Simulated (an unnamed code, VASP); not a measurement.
# BaTe: VASP beside the unnamed code

The input POSCAR:

```
BaTe
1.0
   -0.0610608752      3.9141586662      3.9141586662
    3.9141586662     -0.0610608752      3.9141586662
    3.8530977910      3.8530977910      0.0000000000
Ba Te
1 1
Direct
   -0.0034095246     -0.0034095246      0.0034095246
    0.2534095246      0.2534095246      0.2465904754
```

INCAR.step1

```
PREC     = Accurate       # precision mode
ENCUT    = 520            # plane-wave cutoff, eV
EDIFF    = 1E-5           # SCF threshold, eV
ISMEAR   = 0              # smearing method
SIGMA    = 0.01           # smearing width, eV
LREAL    = False          # projectors in reciprocal space
LASPH    = True           # aspherical terms in the spheres
NELM     = 60             # most SCF steps
ALGO     = Normal         # electronic algorithm
ISIF     = 2              # what is computed and relaxed
LWAVE    = True           # write WAVECAR
LCHARG   = False          # write CHGCAR
GGA      = PE             # functional
NBANDS   = 15             # bands
```

Contents of INCAR.step2:

```
PREC     = Accurate       # precision mode
ENCUT    = 520            # plane-wave cutoff, eV
EDIFF    = 1E-6           # SCF threshold, eV
ISMEAR   = 0              # smearing method
SIGMA    = 0.01           # smearing width, eV
LREAL    = False          # projectors in reciprocal space
LASPH    = True           # aspherical terms in the spheres
NELM     = 60             # most SCF steps
ALGO     = Normal         # electronic algorithm
ISIF     = 2              # what is computed and relaxed
LWAVE    = False          # write WAVECAR
LCHARG   = False          # write CHGCAR
GGA      = PE             # functional
LHFCALC  = True           # exact exchange
HFSCREEN = 0.2079         # screening, 1/A
PRECFOCK = Normal       
ISTART   = 1            
NBANDS   = 15             # bands
```

Contents of KPOINTS:

```
regular mesh
0
Gamma
  4 4 4
```

Input for the unnamed code:

```yaml
crystal:
  lattice:
    - [-0.0610608752, 3.9141586662, 3.9141586662]
    - [3.9141586662, -0.0610608752, 3.9141586662]
    - [3.853097791, 3.853097791, 0.0]
  atoms:
    - { symbol: Ba, position: [-0.0034095246, -0.0034095246, 0.0034095246] }
    - { symbol: Te, position: [0.2534095246, 0.2534095246, 0.2465904754] }
kpoints:
  mp_grid: { grid: [4, 4, 4] }
  band_path:
    path:
      - [0.0, 0.0, 0.0]
      - [-0.5, -0.5, 0.0]
      - [-0.375, -0.375, 0.25]
      - [-0.375, 0.0, 0.375]
      - [0.0, 0.0, 0.5]
      - [-0.5, -0.25, 0.25]
    npoints: 1
hamiltonian:
  xc: hse06
scf:
  occupations: { method: fixed }
  n_extra_bands: 4
output:
  forces: true
  stress: true
  eigenvalues: true
```

Change from the starting cell: shear xy strain -3.1%.

Alike in both runs: task single point; functional HSE06; k mesh 4 × 4 × 4; no spin polarisation.

```csv
,VASP,unnamed code
version,VASP 6.6.1,unnamed code
potentials or method,"VASP PAW PBE potentials, release 64 (Ba_sv, Te)","plane waves, PAW"
plane-wave cutoff (eV),520,420
occupations,"gaussian, width 0.01 eV",fixed
valence electrons in the cell,16,26
```

|  | VASP | unnamed code | unnamed code less VASP |
| --- | --- | --- | --- |
| gap on the k mesh at the Fermi level (eV) | 3.25 | 3.28 | +0.022 |
| pressure (GPa) | 0.0 | -0.1 | -0.13 |
| traceless stress, the component that is largest in VASP (GPa) | 0.13 | 0.13 | +0.002 |

VASP's potentials hold 16 valence electrons a cell and the unnamed code's 26, so a difference there can come from the potentials and not from the codes. The unnamed code's warnings: stress exchange threshold loose, stress scf threshold loose.

Spin-orbit coupling is off throughout.
